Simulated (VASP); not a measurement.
# BN in VASP: single point with PBE+D3(BJ)

Aim: the single point of BN with PBE+D3(BJ).

Program: VASP 6.6.1. These are calculated values, not measurements. Logs are shortened: lines on timing, memory, paths and dates and some standing lists are left out, and cuts for length are marked.

### Step 1. The cell of the first run

The cell holds a slab with vacuum, 4 atoms: a = 2.508 Å, b = 2.508 Å, c = 17.500 Å, α = 90.00°, β = 90.00°, γ = 120.00°.

### Step 2. Single point, PBE+D3(BJ)

INCAR

```
  ALGO = Normal
  DIPOL = 0.5 0.5 0.365
  EDIFF = 1E-6
  ENCUT = 520
  GGA = PE
  GGA_COMPAT = False
  IDIPOL = 3
  ISIF = 2
  ISMEAR = -4
  IVDW = 12
  LASPH = True
  LCHARG = False
  LDIPOL = True
  LREAL = False
  LWAVE = False
  NBANDS = 16
  NELM = 120
  NELMDL = -8
  PREC = Accurate
  SIGMA = 0.05
```

KPOINTS

```
k-points
0
Gamma
  12 12 1
```

POSCAR

```
BN
1.0
    2.5081782805      0.0000000000      0.0000000000
   -1.2540891402      2.1721461081      0.0000000000
    0.0000000000      0.0000000000     17.5000000000
B N
2 2
Direct
    0.3333333333      0.6666666667      0.2571428571
    0.5000000000      0.5000000000      0.4731428571
    0.6666666667      0.3333333333      0.2571428571
    0.8333333333      0.1666666667      0.4731428571
```

Potentials or basis: VASP PAW PBE potentials, release 64 (B, N).

The run is started by

```bash
> cat potpaw_PBE.64/B/POTCAR potpaw_PBE.64/N/POTCAR > POTCAR
> mpirun -np 1 vasp_std > vasp.out
```

OUTCAR:

```text
EDIFF = 1E-6
   ENCUT = 520
   GGA = PE
   ISIF = 2
   ISMEAR = -4
   IVDW = 12
   LASPH = True
   LREAL = False
   NELM = 120
   NELMDL = -8
   PREC = Accurate
 IVDW          = 12

 ion  position               nearest neighbor table
   1  0.333  0.667  0.257-   3 1.45   3 1.45   3 1.45
   2  0.500  0.500  0.473-   4 1.45   4 1.45   4 1.45
   3  0.667  0.333  0.257-   1 1.45   1 1.45   1 1.45
   4  0.833  0.167  0.473-   2 1.45   2 1.45   2 1.45

  LATTYP: Found a hexagonal cell.
 ALAT       =     2.5081782805
 C/A-ratio  =     6.9771754807

  Lattice vectors:

 A1 = (   2.5081782805,   0.0000000000,   0.0000000000)
 A2 = (  -1.2540891402,   2.1721461081,   0.0000000000)
 A3 = (   0.0000000000,   0.0000000000,  17.5000000000)

Analysis of symmetry for initial positions (statically):
=====================================================================
 Subroutine PRICEL returns:
 Original cell was already a primitive cell.

 Routine SETGRP: Setting up the symmetry group for a
 hexagonal supercell.

 Subroutine GETGRP returns: Found  2 space group operations
 (whereof  2 operations were pure point group operations)
 out of a pool of 24 trial point group operations.

The static configuration has the point symmetry C_1h.

Analysis of symmetry for dynamics (positions and initial velocities):
=====================================================================
 Subroutine PRICEL returns:
 Original cell was already a primitive cell.

 Routine SETGRP: Setting up the symmetry group for a
 hexagonal supercell.

 Subroutine GETGRP returns: Found  2 space group operations
 (whereof  2 operations were pure point group operations)
 out of a pool of 24 trial point group operations.

The dynamic configuration has the point symmetry C_1h.

 Subroutine INISYM returns: Found  2 space group operations
 (whereof  2 operations are pure point group operations),
 and found     1 'primitive' translations

----------------------------------------------------------------------------------------

                                     Primitive cell

  volume of cell :      95.3423

  direct lattice vectors                    reciprocal lattice vectors
     2.508178281  0.000000000  0.000000000     0.398695742  0.230187094  0.000000000
    -1.254089140  2.172146108  0.000000000     0.000000000  0.460374188  0.000000000
     0.000000000  0.000000000 17.500000000     0.000000000  0.000000000  0.057142857

  length of vectors
     2.508178281  2.508178280 17.500000000     0.460374188  0.460374188  0.057142857

  position of ions in fractional coordinates (direct lattice)
     0.333333333  0.666666667  0.257142857
     0.500000000  0.500000000  0.473142857
     0.666666667  0.333333333  0.257142857
     0.833333333  0.166666667  0.473142857

  ion indices of the primitive-cell ions
   primitive index   ion index
                 1           1
                 2           2
                 3           3
                 4           4

----------------------------------------------------------------------------------------

 KPOINTS: k-points

Automatic generation of k-mesh.
 Grid dimensions read from file:
 generate k-points for:   12   12    1

 Generating k-lattice:

  Cartesian coordinates                     Fractional coordinates (reciprocal lattice)
     0.033224645  0.019182258  0.000000000     0.083333333 -0.000000000  0.000000000
     0.000000000  0.038364516  0.000000000     0.000000000  0.083333333  0.000000000
     0.000000000  0.000000000  0.057142857     0.000000000  0.000000000  1.000000000

  Length of vectors
     0.038364516  0.038364516  0.057142857

  Shift w.r.t. Gamma in fractional coordinates (k-lattice)
     0.000000000  0.000000000  0.000000000

 TETIRR: Found    222 inequivalent tetrahedra from      864

 Subroutine IBZKPT returns following result:
 ===========================================

 Found     43 irreducible k-points:

 Following reciprocal coordinates:
            Coordinates               Weight
  0.000000  0.000000  0.000000      1.000000
  0.083333  0.000000  0.000000      4.000000
 -0.083333  0.083333  0.000000      2.000000
  0.166667  0.000000  0.000000      4.000000
 -0.166667  0.166667  0.000000      2.000000
  0.250000  0.000000  0.000000      4.000000
[... 16 lines left out ...]
 -0.083333  0.416667  0.000000      4.000000
 -0.416667  0.333333  0.000000      4.000000
 [... further k-points ...]
   k-points           NKPTS =     43   k-points in BZ     NKDIM =     43   number of bands    NBANDS=     16
   number of dos      NEDOS =    301   number of ions     NIONS =      4
   total plane-waves  NPLWV =  56000
   dimension x,y,z NGX =    20 NGY =   20 NGZ =  140
   dimension x,y,z NGXF=    40 NGYF=   40 NGZF=  280
   ions per type =               2   2
   NGX,Y,Z   is equivalent  to a cutoff of  13.26, 13.26, 13.30 a.u.
   NGXF,Y,Z  is equivalent  to a cutoff of  26.51, 26.51, 26.60 a.u.
 SYSTEM =  unknown system
   PREC   = accura    normal or accurate (medium, high low for compatibility)
   ISTART =      0    job   : 0-new  1-cont  2-samecut
   ICHARG =      2    charge: 1-file 2-atom 10-const
   ISPIN  =      1    spin polarized calculation?
   LNONCOLLINEAR =      F non collinear calculations
   LSORBIT =      F    spin-orbit coupling
   LASPH  =      T    aspherical Exc in radial PAW
   ENCUT  =  520.0 eV  38.22 Ry    6.18 a.u.   4.66  4.66 32.54*2*pi/ulx,y,z
   NELM   =    120;   NELMIN=  2; NELMDL= -8     # of ELM steps
   EDIFF  = 0.1E-05   stopping-criterion for ELM
   LREAL  =      F    real-space projection
[... 7 lines left out ...]
   TEBEG  =    0.0;   TEEND  =   0.0 temperature during run
   PSTRESS=    0.0 pullay stress
   NELECT =      16.0000    total number of electrons
   NUPDOWN=      -1.0000    fix difference up-down
   EMIN   =  10.00;   EMAX   =-10.00  energy-range for DOS
   EFERMI =   0.00;   METHOD = LEGACY
   ISMEAR =    -4;   SIGMA  =   0.05  broadening in eV -4-tet -1-fermi 0-gaus
   EFERMI_NEDOS =   21; number of points for ismear=-14 and -15
   IALGO  =     38    algorithm
   IMIX   =      4    mixing-type and parameters
     AMIX     =   0.40;   BMIX     =  1.00
     AMIX_MAG =   1.60;   BMIX_MAG =  1.00
  volume/ion in A,a.u.               =      23.84       160.85
  Fermi-wavevector in a.u.,A,eV,Ry     =   0.902997  1.706417 11.094240  0.815404
  Thomas-Fermi vector in A             =   2.026269
   LORBIT       =      0    0 simple, 1 ext, 2 COOP (PROOUT), +10 PAW based schemes
   GGA     = PE    functional components
   LHFCALC =     F    Hartree Fock is set to
   AEXX    =    0.0000 exact exchange contribution
   IVDW    =    12    specifies the selected vdW correction
   LEPSILON=     F    determine dielectric tensor
   LRPA    =     F    only Hartree local field effects (RPA)
 non-spin polarized calculation
 Fermi weights with tetrahedron method witout Bloechl corrections
  energy-cutoff  :      520.00
  volume of cell :       95.34
 maximum number of plane-waves:      2588
   NGX =  9   NGY =  9   NGZ = 65

 dipolmoment           0.000000      0.000000     -0.000001 electrons x Angstroem

 number of electron      15.9999999 magnetization

 dipolmoment           0.000000      0.000000      0.000340 electrons x Angstroem

 Free energy of the ion-electron system (eV)
  ---------------------------------------------------
  ext. energy  EPLUGINS =         0.00000000
  ---------------------------------------------------
  free energy    TOTEN  =       -35.19663570 eV

  energy without entropy =      -35.19663570  energy(sigma->0) =      -35.19663570

 E-fermi :  -2.6339     XC(G=0):  -4.3804

 val. band max:       -2.6751277506   @ k =   0.3333   0.3333   0.0000
 cond. band min:       1.7320010790   @ k =   0.3333   0.3333   0.0000
 fundamental gap:      4.4071288295
 Fermi energy:        -2.6338937835

 k-point     1 :       0.0000    0.0000    0.0000
  band No.  band energies     occupation
      1     -20.4139      2.00000
      2     -20.3621      2.00000
      3      -8.2381      2.00000
      4      -7.7009      2.00000
      5      -4.0975      2.00000
      6      -4.0974      2.00000
[... 8 lines left out ...]
     15       8.4929      0.00000
     16       8.7957      0.00000

 k-point     2 :       0.0833    0.0000    0.0000
  band No.  band energies     occupation
      1     -20.2803      2.00000
      2     -20.2294      2.00000
      3      -8.0567      2.00000
      4      -7.5253      2.00000
      5      -4.6570      2.00000
      6      -4.6432      2.00000
[... 8 lines left out ...]
     15       8.5045      0.00000
     16       8.7154      0.00000

 k-point     3 :      -0.0833    0.0833    0.0000
  band No.  band energies     occupation
      1     -20.2803      2.00000
      2     -20.2294      2.00000
      3      -8.0567      2.00000
      4      -7.5253      2.00000
      5      -4.6561      2.00000
      6      -4.6437      2.00000
[... 8 lines left out ...]
     15       8.5080      0.00000
     16       8.7192      0.00000

 k-point     4 :       0.1667    0.0000    0.0000
  band No.  band energies     occupation
      1     -19.8870      2.00000
      2     -19.8386      2.00000
      3      -7.5207      2.00000
      4      -7.0076      2.00000
      5      -6.0672      2.00000
      6      -6.0458      2.00000
[... 8 lines left out ...]
     15       8.2259      0.00000
     16       8.5559      0.00000

 k-point     5 :      -0.1667    0.1667    0.0000
  band No.  band energies     occupation
      1     -19.8869      2.00000
      2     -19.8386      2.00000
      3      -7.5204      2.00000
      4      -7.0080      2.00000
      5      -6.0642      2.00000
      6      -6.0483      2.00000
[... 8 lines left out ...]
     15       8.2403      0.00000
     16       8.5513      0.00000

 k-point     6 :       0.2500    0.0000    0.0000
  band No.  band energies     occupation
      1     -19.2611      2.00000
      2     -19.2170      2.00000
      3      -7.8540      2.00000
      4      -7.8264      2.00000
      5      -6.6550      2.00000
      6      -6.1754      2.00000
[... 8 lines left out ...]
     15       7.4603      0.00000
     16       8.2953      0.00000
[... 267 lines left out ...]
 k-point    21 :      -0.3333    0.2500    0.0000
  band No.  band energies     occupation
      1     -18.7913      2.00000
      2     -18.7513      2.00000
      3      -8.7726      2.00000
      4      -8.7520      2.00000
      5      -6.3989      2.00000
      6      -6.3840      2.00000
[... 8 lines left out ...]
     15       7.8786      0.00000
     16       8.8035      0.00000

 k-point    22 :       0.3333    0.0833    0.0000
  band No.  band energies     occupation
      1     -17.9845      2.00000
      2     -17.9511      2.00000
      3     -10.3646      2.00000
      4     -10.3287      2.00000
      5      -6.9475      2.00000
      6      -6.9341      2.00000
[... 8 lines left out ...]
     15       8.6580      0.00000
     16       9.4804      0.00000

 k-point    23 :      -0.0833    0.4167    0.0000
  band No.  band energies     occupation
      1     -17.9844      2.00000
      2     -17.9513      2.00000
      3     -10.3646      2.00000
      4     -10.3285      2.00000
      5      -6.9475      2.00000
      6      -6.9341      2.00000
[... 8 lines left out ...]
     15       8.6678      0.00000
     16       9.4906      0.00000

 k-point    24 :      -0.4167    0.3333    0.0000
  band No.  band energies     occupation
      1     -17.9837      2.00000
      2     -17.9522      2.00000
      3     -10.3583      2.00000
      4     -10.3343      2.00000
      5      -6.9488      2.00000
      6      -6.9330      2.00000
[... 8 lines left out ...]
     15       8.6711      0.00000
     16       9.4994      0.00000

 [... further k-points ...]

------------------------ aborting loop because EDIFF is reached ----------------------------------------

 vacuum level on the upper side and lower side of the slab       (xc-potential included)        -0.186        -0.197

 Edisp (eV)   -0.38871

 E8    (eV) :    -0.1184

  FORCE on cell =-STRESS in cart. coord.  units (eV):
  Direction    XX          YY          ZZ          XY          YZ          ZX
  --------------------------------------------------------------------------------------
  -------------------------------------------------------------------------------------
  Total       0.01249     0.00612    -0.18909    -0.00552    -0.01683     0.02914
  in kB       0.20997     0.10286    -3.17757    -0.09276    -0.28275     0.48974
  external pressure =       -0.95 kB  Pullay stress =        0.00 kB

 VOLUME and BASIS-vectors are now :
 -----------------------------------------------------------------------------
  energy-cutoff  :      520.00
  volume of cell :       95.34
      direct lattice vectors                 reciprocal lattice vectors
     2.508178281  0.000000000  0.000000000     0.398695742  0.230187094  0.000000000
    -1.254089140  2.172146108  0.000000000     0.000000000  0.460374188  0.000000000
     0.000000000  0.000000000 17.500000000     0.000000000  0.000000000  0.057142857

 POSITION                                       TOTAL-FORCE (eV/Angst)
 -----------------------------------------------------------------------------------
     -0.00000      1.44810      4.50000         0.002300     -0.001328      0.026490
      0.62704      1.08607      8.28000        -0.000101      0.000058     -0.027320
      1.25409      0.72405      4.50000        -0.010012      0.005780      0.012629
      1.88113      0.36202      8.28000         0.007813     -0.004511     -0.011799
 -----------------------------------------------------------------------------------
    total drift:                                0.000003     -0.000001     -0.000010

  FREE ENERGIE OF THE ION-ELECTRON SYSTEM (eV)
  ---------------------------------------------------
  free  energy   TOTEN  =       -35.5853480689 eV

  energy  without entropy=      -35.5853480689  energy(sigma->0) =      -35.58534807

 vacuum level on the upper side and lower side of the slab         2.967         2.956
```

It took 95 s on 1 thread of Intel Xeon 8259CL, shared host; peak memory 0.25 GiB.

Results:

```yaml
Free_energy: -35.5853 eV
Largest_force: 0.027 eV/Å
Band_gap_on_the_k_mesh: 4.41 eV
Dispersion_energy_per_atom: -0.097 eV
```

Forces in eV/Å, atoms in the order of the input:
```
B    0.002 -0.001  0.026
B    0.000  0.000 -0.027
N   -0.010  0.006  0.013
N    0.008 -0.005 -0.012
```

Levels at points of the mesh, in eV from the valence-band top:
```csv
k point,band 4,band 5,band 6,band 7,band 8,band 9,band 10,band 11,band 12,band 13
"(0.00, 0.00, 0.00)",-5.03,-1.42,-1.42,-1.41,-1.41,4.60,5.22,5.99,7.29,7.93
"(0.50, 0.00, 0.00)",-8.92,-4.20,-4.19,-1.10,-0.85,4.42,5.01,9.50,9.79,12.30
"(0.50, 0.50, 0.00)",-8.93,-4.21,-4.19,-1.05,-0.91,4.54,4.90,9.52,9.76,12.39
```
